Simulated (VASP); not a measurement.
# HoSb2 (C222) in VASP: single point with PBE

Aim: the single point of HoSb2 with PBE.

Program: VASP 6.6.1. These are calculated values, not measurements. Logs are shortened: lines on timing, memory, paths and dates and some standing lists are left out, and cuts for length are marked.

## Step 1: The cell of the first run

It takes space group C222 (No. 21, orthorhombic). The conventional cell has a = 3.343 Å, b = 5.790 Å, c = 7.840 Å, α = 90.00°, β = 90.00°, γ = 90.00°. Ho (site symmetry 222) has 8 Sb at 3.15 to 3.94 Å and 6 Ho at 3.34 Å within 4.1 Å. Within 4.0 Å of Sb (site symmetry 2) lie 10 Sb at 3.01 to 3.83 Å and 4 Ho at 3.15 to 3.94 Å.

## Step 2: Single point, PBE, collinear spin, ferromagnetic start

Contents of INCAR:

```
PREC = Accurate
ENCUT = 600
EDIFF = 1E-6
ISMEAR = 0
SIGMA = 0.05
LREAL = F
LASPH = T
NELM = 200
ALGO = Normal
ISIF = 2
LWAVE = F
LCHARG = T
ISPIN = 2
MAGMOM = 4 0 0
LORBIT = 11
LMAXMIX = 6
GGA = PE
LELF = T
LVHAR = T
NBANDS = 26
GGA_COMPAT = F
```

Contents of KPOINTS:

```
regular mesh
0
Gamma
  8 8 4
```

Contents of POSCAR:

```
HoSb2
1.0
    1.6714999824     -2.8949999695      0.0000000000
    1.6714999824      2.8949999695      0.0000000000
    0.0000000000      0.0000000000      7.8399999173
Ho Sb
1 2
Direct
    0.0000000000      0.0000000000      0.0000000000
    0.0000000000      0.5000000000      0.3400000000
    0.5000000000      0.0000000000      0.6600000000
```

Potentials or basis: VASP PAW PBE potentials, release 64 (Ho, Sb).

Launch:

```bash
> cat potpaw_PBE.64/Ho/POTCAR potpaw_PBE.64/Sb/POTCAR > POTCAR
> mpirun -np 1 vasp_std > vasp.out
```

OUTCAR:

```text
PREC = Accurate
   ENCUT = 600
   EDIFF = 1E-6
   ISMEAR = 0
   LREAL = F
   LASPH = T
   NELM = 200
   ISIF = 2
   ISPIN = 2
   LORBIT = 11
   GGA = PE

 ion  position               nearest neighbor table
   1  0.000  0.000  0.000-   2 3.15   3 3.15   2 3.15   3 3.15
   2  0.000  0.500  0.340-   3 3.01   3 3.01   1 3.15   1 3.15
   3  0.500  0.000  0.660-   2 3.01   2 3.01   1 3.15   1 3.15

  LATTYP: Found a base centered orthorhombic cell.
 ALAT       =     3.3429999648
 B/A-ratio  =     1.7319772659
 C/A-ratio  =     2.3451989231

  Lattice vectors:

 A1 = (   1.6714999824,  -2.8949999695,   0.0000000000)
 A2 = (   1.6714999824,   2.8949999695,   0.0000000000)
 A3 = (   0.0000000000,   0.0000000000,   7.8399999173)

Analysis of symmetry for initial positions (statically):
=====================================================================
 Subroutine PRICEL returns:
 Original cell was already a primitive cell.

 Routine SETGRP: Setting up the symmetry group for a
 base centered orthorhombic supercell.

 Subroutine GETGRP returns: Found  4 space group operations
 (whereof  4 operations were pure point group operations)
 out of a pool of  8 trial point group operations.

The static configuration has the point symmetry D_2 .

Analysis of symmetry for dynamics (positions and initial velocities):
=====================================================================
 Subroutine PRICEL returns:
 Original cell was already a primitive cell.

 Routine SETGRP: Setting up the symmetry group for a
 base centered orthorhombic supercell.

 Subroutine GETGRP returns: Found  4 space group operations
 (whereof  4 operations were pure point group operations)
 out of a pool of  8 trial point group operations.

The dynamic configuration has the point symmetry D_2 .

Analysis of structural, dynamic, and magnetic symmetry:
=====================================================================
 Subroutine PRICEL returns:
 Original cell was already a primitive cell.

 Routine SETGRP: Setting up the symmetry group for a
 base centered orthorhombic supercell.

 Subroutine GETGRP returns: Found  4 space group operations
 (whereof  4 operations were pure point group operations)
 out of a pool of  8 trial point group operations.

The overall configuration has the point symmetry D_2 .

 Subroutine INISYM returns: Found  4 space group operations
 (whereof  4 operations are pure point group operations),
 and found     1 'primitive' translations

----------------------------------------------------------------------------------------

                                     Primitive cell

  volume of cell :      75.8754

  direct lattice vectors                    reciprocal lattice vectors
     1.671499982 -2.894999970  0.000000000     0.299132519 -0.172711573  0.000000000
     1.671499982  2.894999970  0.000000000     0.299132519  0.172711573  0.000000000
     0.000000000  0.000000000  7.839999917     0.000000000  0.000000000  0.127551022

  length of vectors
     3.342893509  3.342893509  7.839999917     0.345412147  0.345412147  0.127551022

  position of ions in fractional coordinates (direct lattice)
     0.000000000  0.000000000  0.000000000
     0.000000000  0.500000000  0.340000000
     0.500000000  0.000000000  0.660000000

  ion indices of the primitive-cell ions
   primitive index   ion index
                 1           1
                 2           2
                 3           3

----------------------------------------------------------------------------------------

 KPOINTS: regular mesh

Automatic generation of k-mesh.
 Grid dimensions read from file:
 generate k-points for:    8    8    4

 Generating k-lattice:

  Cartesian coordinates                     Fractional coordinates (reciprocal lattice)
     0.037391565 -0.021588947  0.000000000     0.125000000  0.000000000  0.000000000
     0.037391565  0.021588947  0.000000000     0.000000000  0.125000000  0.000000000
     0.000000000  0.000000000  0.031887755     0.000000000  0.000000000  0.250000000

  Length of vectors
     0.043176518  0.043176518  0.031887755

  Shift w.r.t. Gamma in fractional coordinates (k-lattice)
     0.000000000  0.000000000  0.000000000

 Subroutine IBZKPT returns following result:
 ===========================================

 Found     63 irreducible k-points:

 Following reciprocal coordinates:
            Coordinates               Weight
  0.000000  0.000000  0.000000      1.000000
  0.125000  0.000000  0.000000      4.000000
  0.250000  0.000000  0.000000      4.000000
  0.375000  0.000000  0.000000      4.000000
  0.500000  0.000000  0.000000      2.000000
  0.125000  0.125000  0.000000      2.000000
[... 16 lines left out ...]
  0.125000  0.000000  0.250000      8.000000
  0.250000  0.000000  0.250000      8.000000
 [... further k-points ...]
   k-points           NKPTS =     63   k-points in BZ     NKDIM =     63   number of bands    NBANDS=     26
   number of dos      NEDOS =    301   number of ions     NIONS =      3
   total plane-waves  NPLWV =  50176
   dimension x,y,z NGX =    28 NGY =   28 NGZ =   64
   dimension x,y,z NGXF=    56 NGYF=   56 NGZF=  128
   ions per type =               1   2
   NGX,Y,Z   is equivalent  to a cutoff of  13.92, 13.92, 13.57 a.u.
   NGXF,Y,Z  is equivalent  to a cutoff of  27.85, 27.85, 27.14 a.u.
 SYSTEM =  unknown system
   PREC   = accura    normal or accurate (medium, high low for compatibility)
   ISTART =      0    job   : 0-new  1-cont  2-samecut
   ICHARG =      2    charge: 1-file 2-atom 10-const
   ISPIN  =      2    spin polarized calculation?
   LNONCOLLINEAR =      F non collinear calculations
   LSORBIT =      F    spin-orbit coupling
   LASPH  =      T    aspherical Exc in radial PAW
   ENCUT  =  600.0 eV  44.10 Ry    6.64 a.u.   6.68  6.68 15.66*2*pi/ulx,y,z
   NELM   =    200;   NELMIN=  2; NELMDL= -5     # of ELM steps
   EDIFF  = 0.1E-05   stopping-criterion for ELM
   LREAL  =      F    real-space projection
   EDIFFG = 0.1E-04   stopping-criterion for IOM
   NSW    =      0    number of steps for IOM
   IBRION =     -1    ionic relax: 0-MD 1-quasi-New 2-CG
   NFREE  =      0    steps in history (QN), initial steepest desc. (CG)
   ISIF   =      2    stress and relaxation
   ISYM   =      2    0-nonsym 1-usesym 2-fastsym
   POTIM  = 0.5000    time-step for ionic-motion
   TEBEG  =    0.0;   TEEND  =   0.0 temperature during run
   PSTRESS=    0.0 pullay stress
   NELECT =      31.0000    total number of electrons
   NUPDOWN=      -1.0000    fix difference up-down
   EMIN   =  10.00;   EMAX   =-10.00  energy-range for DOS
   EFERMI =   0.00;   METHOD = LEGACY
   ISMEAR =     0;   SIGMA  =   0.05  broadening in eV -4-tet -1-fermi 0-gaus
   EFERMI_NEDOS =   21; number of points for ismear=-14 and -15
   IALGO  =     38    algorithm
   IMIX   =      4    mixing-type and parameters
     AMIX     =   0.40;   BMIX     =  1.00
     AMIX_MAG =   1.60;   BMIX_MAG =  1.00
  volume/ion in A,a.u.               =      25.29       170.68
  Fermi-wavevector in a.u.,A,eV,Ry     =   1.214773  2.295588 20.077750  1.475673
  Thomas-Fermi vector in A             =   2.350182
   LORBIT       =     11    0 simple, 1 ext, 2 COOP (PROOUT), +10 PAW based schemes
   GGA     = PE    functional components
   LHFCALC =     F    Hartree Fock is set to
   AEXX    =    0.0000 exact exchange contribution
   IVDW    =     0    specifies the selected vdW correction
   LEPSILON=     F    determine dielectric tensor
   LRPA    =     F    only Hartree local field effects (RPA)
 spin polarized calculation
 Gauss-broadening in eV      SIGMA  =   0.05
  energy-cutoff  :      600.00
  volume of cell :       75.88
 maximum number of plane-waves:      2557
   NGX = 13   NGY = 13   NGZ = 31

 number of electron      31.0000010 magnetization       3.6790964

 Free energy of the ion-electron system (eV)
  ---------------------------------------------------
  ext. energy  EPLUGINS =         0.00000000
  ---------------------------------------------------
  free energy    TOTEN  =       -15.03103557 eV

  energy without entropy =      -15.02548844  energy(sigma->0) =      -15.02826200

 E-fermi :   7.4019     XC(G=0): -10.7025

 val. band max:        7.3969293862   @ k =  -0.2500   0.1250   0.5000
 cond. band min:       7.4063016320   @ k =   0.5000   0.2500   0.0000
 fundamental gap:      0.0093722458
 Fermi energy:         7.4018986389

 spin component 1

 k-point     1 :       0.0000    0.0000    0.0000
  band No.  band energies     occupation
      1     -40.9064      1.00000
      2     -16.0218      1.00000
      3     -15.4302      1.00000
      4     -15.4065      1.00000
      5      -5.4930      1.00000
      6      -2.8235      1.00000
[... 18 lines left out ...]
     25      14.2977      0.00000
     26      15.3478      0.00000
[... 644 lines left out ...]
      4     -15.5107      1.00000
      5      -4.3126      1.00000
      6      -2.0477      1.00000
[... 18 lines left out ...]
     25      13.2905      0.00000
     26      15.1202      0.00000

 [... further k-points ...]

 spin component 2

 k-point     1 :       0.0000    0.0000    0.0000
  band No.  band energies     occupation
      1     -39.2993      1.00000
      2     -14.9041      1.00000
      3     -14.2602      1.00000
      4     -14.2450      1.00000
      5      -5.4762      1.00000
      6      -2.7777      1.00000
[... 18 lines left out ...]
     25      14.5408      0.00000
     26      15.3705      0.00000
[... 644 lines left out ...]
      4     -14.3571      1.00000
      5      -4.2921      1.00000
      6      -2.0127      1.00000
[... 18 lines left out ...]
     25      13.4774      0.00000
     26      15.2123      0.00000

 [... further k-points ...]

------------------------ aborting loop because EDIFF is reached ----------------------------------------

  FORCE on cell =-STRESS in cart. coord.  units (eV):
  Direction    XX          YY          ZZ          XY          YZ          ZX
  --------------------------------------------------------------------------------------
  -------------------------------------------------------------------------------------
  Total        4.8523516      3.8148304      0.6978578      0.0000000      0.0000000      0.0000000
  in kB      102.4617691     80.5535758     14.7358956      0.0000000      0.0000000      0.0000000
  external PRESSURE =      65.9170802 kB  Pullay stress =       0.0000000 kB

 VOLUME and BASIS-vectors are now :
 -----------------------------------------------------------------------------
  energy-cutoff  :      600.00
  volume of cell :       75.88
      direct lattice vectors                 reciprocal lattice vectors
     1.671499982 -2.894999970  0.000000000     0.299132519 -0.172711573  0.000000000
     1.671499982  2.894999970  0.000000000     0.299132519  0.172711573  0.000000000
     0.000000000  0.000000000  7.839999917     0.000000000  0.000000000  0.127551022

 POSITION                                       TOTAL-FORCE (eV/Angst)
 -----------------------------------------------------------------------------------
      0.00000      0.00000      0.00000        -0.000000      0.000000      0.000000
      0.83575      1.44750      2.66560         0.000000      0.000000     -0.926328
      0.83575     -1.44750      5.17440        -0.000000      0.000000      0.926328
 -----------------------------------------------------------------------------------
    total drift:                               -0.000000     -0.000000     -0.000000

  FREE ENERGIE OF THE ION-ELECTRON SYSTEM (eV)
  ---------------------------------------------------
  free  energy   TOTEN  =       -15.0310355705 eV

  energy  without entropy=      -15.0254884385  energy(sigma->0) =      -15.02826200

 total charge

# of ion       s       p       d       f       tot
--------------------------------------------------
    1        2.102   5.717   0.528  10.251  18.598
    2        1.209   1.153   0.049   0.000   2.411
    3        1.209   1.153   0.049   0.000   2.411
--------------------------------------------------
tot          4.520   8.022   0.626  10.251  23.419

 magnetization (x)

# of ion       s       p       d       f       tot
--------------------------------------------------
    1        0.006  -0.026   0.034   3.550   3.564
    2        0.002   0.004   0.000   0.000   0.007
    3        0.002   0.004   0.000   0.000   0.007
--------------------------------------------------
tot          0.010  -0.017   0.035   3.550   3.578
```

Run time: 35 min. Hardware: 1 thread of Intel Xeon 8259CL, shared host; peak memory 0.45 GiB.

What came out:

* Free energy: -15.0310 eV
* Pressure: 6.6 GPa
* Largest force: 0.926 eV/Å
* Net moment: 3.68 μB per cell
* Site moments: Ho +3.56; Sb +0.01 μB
* Valence electrons inside the program's atomic spheres: Ho 18.60; Sb 2.41

Forces in eV/Å, atoms in the order of the input:
```
Ho   0.000  0.000  0.000
Sb   0.000  0.000 -0.926
Sb   0.000  0.000  0.926
```

Stress tensor (GPa, compression positive):
```
10.25  0.00  0.00
 0.00  8.06  0.00
 0.00  0.00  1.47
```

Levels at points of the mesh, in eV from the Fermi level:
Spin up:
| k point | band 15 | band 16 | band 17 | band 18 | band 19 | band 20 |
| --- | --- | --- | --- | --- | --- | --- |
| (0.00, 0.00, 0.00) | -1.51 | 0.64 | 2.61 | 2.62 | 3.24 | 3.71 |
| (0.50, 0.00, 0.00) | -2.48 | -2.16 | -0.85 | -0.10 | 1.29 | 1.39 |
| (0.50, 0.50, 0.00) | -2.53 | -2.15 | -1.33 | 0.14 | 0.46 | 2.21 |
| (0.00, 0.00, 0.50) | -2.38 | 1.02 | 2.57 | 2.62 | 2.87 | 3.75 |
| (0.50, 0.00, 0.50) | -2.48 | -1.87 | -1.22 | 0.30 | 1.12 | 1.63 |
| (0.50, 0.50, 0.50) | -2.61 | -2.53 | -1.00 | 0.60 | 1.62 | 2.65 |
Spin down:
| k point | band 10 | band 11 | band 12 | band 13 | band 14 | band 15 | band 16 | band 17 | band 18 | band 19 |
| --- | --- | --- | --- | --- | --- | --- | --- | --- | --- | --- |
| (0.00, 0.00, 0.00) | -0.88 | -0.54 | -0.18 | 0.09 | 0.45 | 0.49 | 0.91 | 2.97 | 3.02 | 3.26 |
| (0.50, 0.00, 0.00) | -1.09 | -0.78 | -0.75 | -0.62 | -0.03 | 0.06 | 0.33 | 0.36 | 0.57 | 1.36 |
| (0.50, 0.50, 0.00) | -1.09 | -0.96 | -0.93 | -0.71 | 0.12 | 0.28 | 0.40 | 0.45 | 0.53 | 0.62 |
| (0.00, 0.00, 0.50) | -0.88 | -0.54 | -0.18 | 0.25 | 0.45 | 0.48 | 1.25 | 2.93 | 2.95 | 3.02 |
| (0.50, 0.00, 0.50) | -1.11 | -0.91 | -0.79 | -0.67 | 0.05 | 0.11 | 0.29 | 0.33 | 0.80 | 1.19 |
| (0.50, 0.50, 0.50) | -0.99 | -0.99 | -0.73 | -0.71 | 0.08 | 0.39 | 0.40 | 0.61 | 0.67 | 1.78 |

Caveat: the magnetic or orbital state may not be the lowest; the stress differs along the axes, from 1 to 10 GPa; spin-orbit coupling is left out, which moves the levels of the heavy elements; semilocal functionals describe open f shells poorly, which spoils levels, moments and volumes. The state reached can hang on the start; a lower one may exist.
